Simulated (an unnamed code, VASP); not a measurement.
# Sn7O16: VASP beside the unnamed code

```
Sn O
1.0
    -4.76897    4.76897    0.00000
     4.76897    4.76897    0.00000
     0.00000   -4.76897   -6.42414
Sn O
7 16
Direct
  0.24604 0.24604 0.49209
  0.75396 0.75396 0.50791
  0.50000 0.50000 0.00000
  0.12651 0.62651 0.25302
  0.87349 0.37349 0.74698
  0.62349 0.12349 0.24699
  0.37651 0.87651 0.75301
  0.24928 0.55430 0.49857
  0.00000 0.31770 0.00000
  0.75072 0.05573 0.50143
  0.50000 0.80459 0.00000
  0.43376 0.62607 0.25214
  0.18162 0.37393 0.74786
  0.92823 0.13108 0.26215
  0.66607 0.86892 0.73785
  0.24928 0.94427 0.49857
  0.00000 0.68230 0.00000
  0.75072 0.44570 0.50143
  0.50000 0.19541 0.00000
  0.81838 0.62607 0.25214
  0.56624 0.37393 0.74786
  0.33393 0.13108 0.26215
  0.07177 0.86892 0.73785
```

Alike in both runs: functional PBEsol; k mesh 4 × 4 × 4; occupations gaussian, width 0.05 eV; no spin polarisation.

The unnamed code relaxed the structure, and its values are those at the end. VASP's run is a single point on that final structure, the one shown.

```csv
,VASP,unnamed code
version,VASP 6.6.1,unnamed code
potentials or method,"VASP PAW PBE potentials, release 64 (Sn_d, O)","scalar-relativistic, plane waves, PAW"
plane-wave cutoff (eV),520,420
valence electrons in the cell,194,194
```

|  | VASP | unnamed code | unnamed code less VASP |
| --- | --- | --- | --- |
| gap on the k mesh at the Fermi level (eV) | none | none | - |
| pressure (GPa) | 2.2 | 1.6 | -0.55 |
| rms of the force components (eV/Å) | 0.015 | 0.001 | -0.0141 |

VASP's potentials were made for PBE, not for PBEsol. A gap of «none» marks a metal or a gap that the smearing closes. The unnamed code's warnings: stress scf threshold loose.

How long it took:

|  | VASP | unnamed code |
| --- | --- | --- |
| wall time | not given | 105 s |
| run on | 1 core | 4 threads |
| processor | Intel Xeon Platinum 8259CL (Skylake/Cascade Lake) | Arm Neoverse V1 |
| launch command | `mpirun -np 1 vasp_std > vasp.out` | `dft run input.yaml --threads 4 --pin off --max-ram 9216MiB --backend cpu --events-out ev --progress --plain --runs-dir out` |

Each time is that of a single run on a host shared with other jobs, which can slow it. The unnamed code's time covers its whole relaxation, of 5 steps. The unnamed code was a development build. These times show the scale of the cost.
